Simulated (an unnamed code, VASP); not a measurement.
One calculation of MoH6, two programs

Contents of INCAR:

```
  ALGO = Normal
  EDIFF = 1E-6
  ENCUT = 520
  GGA = PE
  ISIF = 2
  ISMEAR = 0
  ISPIN = 2
  LASPH = True
  LCHARG = True
  LELF = True
  LMAXMIX = 4
  LORBIT = 11
  LREAL = False
  LVHAR = True
  LWAVE = False
  MAGMOM = 0 0 0 0 0 0 1
  NBANDS = 23
  NELM = 150
  PREC = Accurate
  SIGMA = 0.1
```

KPOINTS

```
k-points
0
Gamma
  6 6 4
```

Contents of POSCAR:

```
MoH6
1.0
    1.6848448235     -2.7537519856      0.0000000000
    1.6848448235      2.7537519856      0.0000000000
    0.0000000000      0.0000000000      6.7713174728
H Mo
6 1
Direct
    0.3750762485      0.3750762485      0.7331154097
    0.3750762485      0.3750762485      0.2668845903
    0.8401401400      0.1598598600      0.0000000000
    0.1598598600      0.8401401400      0.0000000000
    0.6249237515      0.6249237515      0.7331154097
    0.6249237515      0.6249237515      0.2668845903
    0.5000000000      0.5000000000      0.0000000000
```

Input for the unnamed code:

```yaml
crystal:
  lattice:
    - [1.6848448235, -2.7537519856, 0.0]
    - [1.6848448235, 2.7537519856, 0.0]
    - [0.0, 0.0, 6.7713174728]
  atoms:
    - { symbol: H, position: [0.3750762485, 0.3750762485, 0.7331154097] }
    - { symbol: H, position: [0.3750762485, 0.3750762485, 0.2668845903] }
    - { symbol: H, position: [0.84014014, 0.15985986, 0.0] }
    - { symbol: H, position: [0.15985986, 0.84014014, 0.0] }
    - { symbol: H, position: [0.6249237515, 0.6249237515, 0.7331154097] }
    - { symbol: H, position: [0.6249237515, 0.6249237515, 0.2668845903] }
    - { symbol: Mo, position: [0.5, 0.5, 0.0], spin: 1.0 }
basis:
  ecutwfc: 420
kpoints:
  mp_grid: { grid: [6, 6, 4] }
hamiltonian:
  xc: pbe
scf:
  occupations: { method: gaussian, width: 0.1 }
  lower_state_search: "off"
output:
  forces: true
  stress: true
  eigenvalues: true
  populations: true
magnetization:
  spin_polarized: true
```

Alike in both runs: task single point; functional PBE; k mesh 6 × 6 × 4; occupations gaussian, width 0.1 eV; collinear spin.

```csv
,VASP,unnamed code
version,VASP 6.6.1,unnamed code
potentials or method,"VASP PAW PBE potentials, release 64 (H, Mo_sv)","scalar-relativistic, plane waves, PAW"
plane-wave cutoff (eV),520,420
valence electrons in the cell,20,20
```

|  | VASP | unnamed code | unnamed code less VASP |
| --- | --- | --- | --- |
| gap on the k mesh at the Fermi level (eV) | none | none | - |
| pressure (GPa) | -0.1 | 0.0 | +0.08 |
| traceless stress, the component that is largest in VASP (GPa) | 1.68 | 1.71 | +0.025 |
| rms of the force components (eV/Å) | 0.034 | 0.035 | +0.0012 |
| net moment per atom (μB) | 0.05 | 0.05 | 0.000 |
| size of the moment on the site where the two differ most (μB) | 0.31 | 0.16 | -0.150 |

Site moments also hang on the region over which each program counts them. Atom by atom the forces differ by 0.004 eV/Å (rms over components). A gap of «none» marks a metal or a gap that the smearing closes.

The k mesh is coarse, so the values compare programs but aren't converged.

How long it took:

|  | unnamed code | VASP |
| --- | --- | --- |
| wall time | 9.8 s | not given |
| run on | 1 thread | 1 core |
| processor | Intel Xeon at 2.7 GHz | virtual AMD Turin |
| launch command | `dft run input.yaml --threads 1 --pin off --max-ram 2560MiB --backend cpu --events-out ev --progress --plain --runs-dir out` | `mpirun -np 1 vasp_std > vasp.out` |

Each run was timed once on a host shared with other jobs, which can slow it. A time includes anything else that the run computed. The unnamed code was a development build.
